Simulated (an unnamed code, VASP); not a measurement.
**Two plane-wave programs on Ir**

Contents of POSCAR:

```
Ir
1.0
    0.0000000000      1.8717075000      1.8237150000
    1.8717075000      0.0000000000      1.8237150000
    1.8717075000      1.8717075000      0.0000000000
Ir
1
Direct
    0.0000000000      0.0000000000      0.0000000000
```

Contents of INCAR.step1:

```
SYSTEM = Ir
ALGO     = Normal         ! electronic algorithm
EDIFF    = 1E-5           ! SCF threshold, eV
ENCUT    = 620            ! plane-wave cutoff, eV
GGA      = PE             ! functional
GGA_COMPAT= .FALSE.      
ISMEAR   = 0              ! smearing method
LASPH    = .TRUE.         ! aspherical terms in the spheres
LCHARG   = .FALSE.        ! write CHGCAR
LREAL    = .FALSE.        ! projectors in reciprocal space
LWAVE    = .TRUE.         ! write WAVECAR
NBANDS   = 14             ! bands
NELM     = 120            ! most SCF steps
PREC     = Accurate       ! precision mode
SIGMA    = 0.15           ! smearing width, eV
```

File INCAR.step2:

```
SYSTEM = Ir
ALGO     = Normal         ! electronic algorithm
EDIFF    = 1E-6           ! SCF threshold, eV
ENCUT    = 620            ! plane-wave cutoff, eV
GGA_COMPAT= .FALSE.      
ISIF     = 2              ! what is computed and relaxed
ISMEAR   = 0              ! smearing method
ISTART   = 1            
LASPH    = .TRUE.         ! aspherical terms in the spheres
LCHARG   = .TRUE.         ! write CHGCAR
LELF     = .TRUE.         ! ELF
LMIXTAU  = .TRUE.       
LREAL    = .FALSE.        ! projectors in reciprocal space
LVHAR    = .TRUE.       
LWAVE    = .FALSE.        ! write WAVECAR
METAGGA  = R2SCAN         ! meta-GGA
NBANDS   = 14             ! bands
NELM     = 120            ! most SCF steps
PREC     = Accurate       ! precision mode
SIGMA    = 0.15           ! smearing width, eV
```

KPOINTS

```
k-points
0
G
  22 22 22
  0 0 0
```

Input for the unnamed code:

```yaml
crystal:
  lattice:
    - [0.0, 1.8717075, 1.823715]
    - [1.8717075, 0.0, 1.823715]
    - [1.8717075, 1.8717075, 0.0]
  atoms:
    - { symbol: Ir, position: [0.0, 0.0, 0.0] }
basis:
  ecutwfc: 500
kpoints:
  mp_grid: { grid: [22, 22, 22] }
hamiltonian:
  xc: r2scan
scf:
  occupations: { method: gaussian, width: 0.15 }
output:
  forces: true
  stress: true
  eigenvalues: true
```

Change from the starting cell: strain -0.025 along x and y, -0.050 along z, atoms carried along.

Alike in both runs: task single point; functional r2SCAN; k mesh 22 × 22 × 22; occupations gaussian, width 0.15 eV; no spin polarisation.

|  | VASP | unnamed code |
| --- | --- | --- |
| version | VASP 6.6.1 | unnamed code |
| potentials or method | VASP PAW PBE potentials, release 64 (Ir_sv_GW) | scalar-relativistic, plane waves, PAW |
| plane-wave cutoff (eV) | 620 | 500 |
| valence electrons in the cell | 17 | 17 |

|  | VASP | unnamed code | unnamed code less VASP |
| --- | --- | --- | --- |
| gap on the k mesh at the Fermi level (eV) | none | none | - |
| pressure (GPa) | 51.2 | 52.3 | +1.17 |
| traceless stress, the component that is largest in VASP (GPa) | 8.50 | 8.50 | +0.001 |

VASP's potentials were made for PBE, not for r2SCAN. A gap of «none» marks a metal or a gap that the smearing closes. Both programs put the cell under a high pressure, so it lies far from rest at this level.

Neither program's run includes spin-orbit coupling.

Time and hardware:

- unnamed code: 13 s of wall time on 1 thread of an AMD EPYC 7R43 (Zen 3), started by `dft run input.yaml --threads 1 --pin off --max-ram 2560MiB --backend cpu --events-out ev --progress --plain --runs-dir out`.

Each run was timed once on a host shared with other jobs, which can slow it. A time includes anything else that the run computed. The unnamed code was a development build. These times show the scale of the cost.
